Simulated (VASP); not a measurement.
Set up this calculation in VASP 6.6.1, as the native input.

```
Task                   : relaxation of cell and atoms
Functional             : PBE
Potentials or basis    : VASP PAW PBE potentials, release 64 (Si, C)
Cutoff                 : 600 eV
k mesh                 : 8 × 8 × 8
Occupations            : fermi-dirac, width 0.02 eV
Spin                   : no spin polarisation
Target pressure        : 10 GPa
Dipole correction      : no
Further INCAR settings : ALGO = Normal; EDIFF = 1e-07; IBRION = 2; EDIFFG = -0.01; NSW = 80; ISIF = 3
```

The structure of SiC lies in POSCAR:

```
SiC
1.0
    0.0000000000      2.1790000000      2.1790000000
    2.1790000000      0.0000000000      2.1790000000
    2.1790000000      2.1790000000      0.0000000000
Si C
1 1
Direct
    0.0000000000      0.0000000000      0.0000000000
    0.2500000000      0.2500000000      0.2500000000
```

These files were run (other wordings do the same):

INCAR

```
SYSTEM = SiC
PREC     = Accurate       ! precision mode
ENCUT    = 600            ! plane-wave cutoff, eV
EDIFF    = 1E-7           ! SCF threshold, eV
ISMEAR   = -1             ! smearing method
SIGMA    = 0.02           ! smearing width, eV
LREAL    = .FALSE.        ! projectors in reciprocal space
LASPH    = .TRUE.         ! aspherical terms in the spheres
NELM     = 120            ! most SCF steps
ALGO     = Normal         ! electronic algorithm
ISIF     = 3              ! what is computed and relaxed
LWAVE    = .FALSE.        ! write WAVECAR
LCHARG   = .FALSE.        ! write CHGCAR
GGA      = PE             ! functional
IBRION   = 2              ! ionic algorithm
NSW      = 80             ! ionic steps
EDIFFG   = -0.01          ! ionic threshold
PSTRESS  = 100.0        
GGA_COMPAT= .FALSE.      
NELMIN   = 4
```

KPOINTS

```
Automatic mesh
0
G
  8 8 8
  0 0 0
```

Potentials or basis: VASP PAW PBE potentials, release 64 (Si, C).

The run is started by

```sh
$ cat potpaw_PBE.64/Si/POTCAR potpaw_PBE.64/C/POTCAR > POTCAR
$ mpirun -np 1 vasp_std > vasp.out
```

Results of the run:

- Relaxed volume: 10.05 Å³/atom
- Relaxed cell: a = 3.052 Å, b = 3.052 Å, c = 3.052 Å, α = 60.00°, β = 60.00°, γ = 60.00°
- Space group after relaxing (to 0.1 Å): F-43m (No. 216)
- Energy change on relaxing (the run minimises the enthalpy): +11.9 meV/atom
- Ionic steps: 3
- Pressure after relaxing: 10.0 GPa
- Band gap on the k mesh: 1.33 eV (least direct gap 4.57 eV)

Caveat: the cell is relaxed towards a set pressure, so the run minimises the enthalpy, not the energy.

Wall time 19 s on 1 thread of Intel Xeon 8481C, on a shared host, peak memory 0.15 GiB.
